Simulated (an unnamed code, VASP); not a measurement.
# Two plane-wave programs on PdPt2Se6

File INCAR:

```
SYSTEM = PdPt2Se6
PREC = Accurate
ENCUT = 500
EDIFF = 1E-6
ISMEAR = 0
SIGMA = 0.1
LREAL = .FALSE.
LASPH = .TRUE.
NELM = 200
ALGO = Normal
ISIF = 2
LWAVE = .FALSE.
LCHARG = .FALSE.
ISPIN = 2
MAGMOM = 1 1 1 0 0 0 0 0 0
LORBIT = 11
LMAXMIX = 4
GGA = PE
NBANDS = 47
GGA_COMPAT = .FALSE.
```

File KPOINTS:

```
Automatic mesh
0
G
  6 6 1
  0 0 0
```

File POSCAR:

```
PdPt2Se6
1.0
    3.9435646400      0.0000000000      0.0000000000
   -1.9717823200      3.4152271600      0.0000000000
    0.0000000000      0.0000000000     16.0813534100
Pd Pt Se
1 2 6
Direct
    0.0000000000      0.0000000000      0.0000000000
    0.0000000000      0.0000000000      0.3333333300
    0.0000000000      0.0000000000      0.6666666700
    0.3333333300      0.6666666700      0.0833333300
    0.3333333300      0.6666666700      0.4166666700
    0.3333333300      0.6666666700      0.7500000000
    0.6666666700      0.3333333300      0.2500000000
    0.6666666700      0.3333333300      0.5833333300
    0.6666666700      0.3333333300      0.9166666700
```

Input for the unnamed code:

```yaml
crystal:
  lattice:
    - [3.94356464, 0.0, 0.0]
    - [-1.97178232, 3.41522716, 0.0]
    - [0.0, 0.0, 16.08135341]
  atoms:
    - { symbol: Pd, position: [0.0, 0.0, 0.0], spin: 1.0 }
    - { symbol: Pt, position: [0.0, 0.0, 0.33333333], spin: 1.0 }
    - { symbol: Pt, position: [0.0, 0.0, 0.66666667], spin: 1.0 }
    - { symbol: Se, position: [0.33333333, 0.66666667, 0.08333333] }
    - { symbol: Se, position: [0.33333333, 0.66666667, 0.41666667] }
    - { symbol: Se, position: [0.33333333, 0.66666667, 0.75] }
    - { symbol: Se, position: [0.66666667, 0.33333333, 0.25] }
    - { symbol: Se, position: [0.66666667, 0.33333333, 0.58333333] }
    - { symbol: Se, position: [0.66666667, 0.33333333, 0.91666667] }
basis:
  ecutwfc: 420
kpoints:
  mp_grid: { grid: [6, 6, 1] }
hamiltonian:
  xc: pbe
scf:
  occupations: { method: gaussian, width: 0.1 }
  lower_state_search: "off"
output:
  forces: true
  stress: true
  eigenvalues: true
  populations: true
magnetization:
  spin_polarized: true
```

Alike in both runs: task single point; functional PBE; k mesh 6 × 6 × 1; occupations gaussian, width 0.1 eV; collinear spin.

|  | VASP | unnamed code |
| --- | --- | --- |
| version | VASP 6.6.1 | unnamed code |
| potentials or method | VASP PAW PBE potentials, release 64 (Pd, Pt, Se) | scalar-relativistic, plane waves, PAW |
| plane-wave cutoff (eV) | 500 | 420 |
| valence electrons in the cell | 66 | 150 |

|  | VASP | unnamed code | unnamed code less VASP |
| --- | --- | --- | --- |
| gap on the k mesh at the Fermi level (eV) | none | none | - |
| pressure (GPa) | -9.2 | -9.1 | +0.04 |
| traceless stress, the component that is largest in VASP (GPa) | 2.33 | 2.34 | +0.007 |
| rms of the force components (eV/Å) | 0.471 | 0.471 | +0.0002 |
| net moment per atom (μB) | 0.00 | 0.00 | 0.000 |

Atom by atom the forces differ by 0.001 eV/Å (rms over components). A gap of «none» marks a metal or a gap that the smearing closes. VASP's potentials hold 66 valence electrons a cell and the unnamed code's 150, so a difference there can come from the potentials and not from the codes. The unnamed code's warnings: seeded moment not kept.

The k mesh is coarse, so the values compare programs but aren't converged. Spin-orbit coupling is off throughout.

Run times:

- unnamed code: 25 s of wall time on 1 thread of an Arm Neoverse V2, started by `dft run input.yaml --threads 1 --pin off --max-ram 2560MiB --backend cpu --events-out ev --progress --plain --runs-dir out`.

Each run was timed once on a shared host, so it is rough. A time includes anything else that the run computed. The unnamed code was a development build. These times show the scale of the cost.
